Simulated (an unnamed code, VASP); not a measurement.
CaO in VASP and in the unnamed code

INCAR

```
PREC = Accurate
ENCUT = 520
EDIFF = 1E-6
ISMEAR = 0
SIGMA = 0.05
LREAL = False
LASPH = True
NELM = 80
ALGO = Normal
ISIF = 2
LWAVE = False
LCHARG = True
GGA = PE
LELF = True
LVHAR = True
NBANDS = 24
```

File KPOINTS:

```
Automatic mesh
0
Gamma
  9 9 6
```

File POSCAR:

```
CaO
1.0
    4.0545897931      0.0000000000      0.0000000000
   -2.0272948966      3.5113777628      0.0000000000
    0.0000000000      0.0000000000      4.3148944578
Ca O
2 2
Direct
    0.3333333333      0.6666666667      0.7500000000
    0.6666666667      0.3333333333      0.2500000000
    0.3333333333      0.6666666667      0.2500000000
    0.6666666667      0.3333333333      0.7500000000
```

Input for the unnamed code:

```yaml
crystal:
  lattice:
    - [4.0545897931, 0.0, 0.0]
    - [-2.0272948966, 3.5113777628, 0.0]
    - [0.0, 0.0, 4.3148944578]
  atoms:
    - { symbol: Ca, position: [0.3333333333, 0.6666666667, 0.75] }
    - { symbol: Ca, position: [0.6666666667, 0.3333333333, 0.25] }
    - { symbol: O, position: [0.3333333333, 0.6666666667, 0.25] }
    - { symbol: O, position: [0.6666666667, 0.3333333333, 0.75] }
basis:
  ecutwfc: 520.0
kpoints:
  mp_grid: { grid: [9, 9, 6] }
hamiltonian:
  xc: pbe
scf:
  occupations: { method: gaussian, width: 0.05 }
output:
  forces: true
  stress: true
  eigenvalues: true
```

Alike in both runs: task single point; functional PBE; k mesh 9 × 9 × 6; occupations gaussian, width 0.05 eV; no spin polarisation.

```csv
,VASP,unnamed code
version,VASP 6.6.1,unnamed code
potentials or method,"VASP PAW PBE potentials, release 64 (Ca_sv, O)","scalar-relativistic, plane waves, PAW"
plane-wave cutoff (eV),520,520
valence electrons in the cell,32,32
```

|  | VASP | unnamed code | unnamed code less VASP |
| --- | --- | --- | --- |
| gap on the k mesh at the Fermi level (eV) | 2.71 | 2.74 | +0.030 |
| least direct gap on the mesh (eV) | 2.71 | 2.74 | +0.030 |
| pressure (GPa) | 14.4 | 13.6 | -0.77 |
| traceless stress, the component that is largest in VASP (GPa) | 21.03 | 20.29 | -0.742 |

The functional is the same, so the differences come from potentials, cutoffs and numerics.

Time and hardware:

|  | VASP | unnamed code |
| --- | --- | --- |
| wall time | not given | 7.1 s |
| run on | 1 core | 1 thread |
| processor | Intel Xeon 8259CL | Arm Neoverse N1 |
| launch command | `mpirun -np 1 vasp_std > vasp.out` | `dft run input.yaml --threads 1 --pin off --max-ram 2048MiB --backend cpu --events-out ev --progress --plain --runs-dir out` |

Each run was timed once on a host shared with other jobs, which can slow it. A run may also have computed things that aren't shown. The unnamed code was a development build.
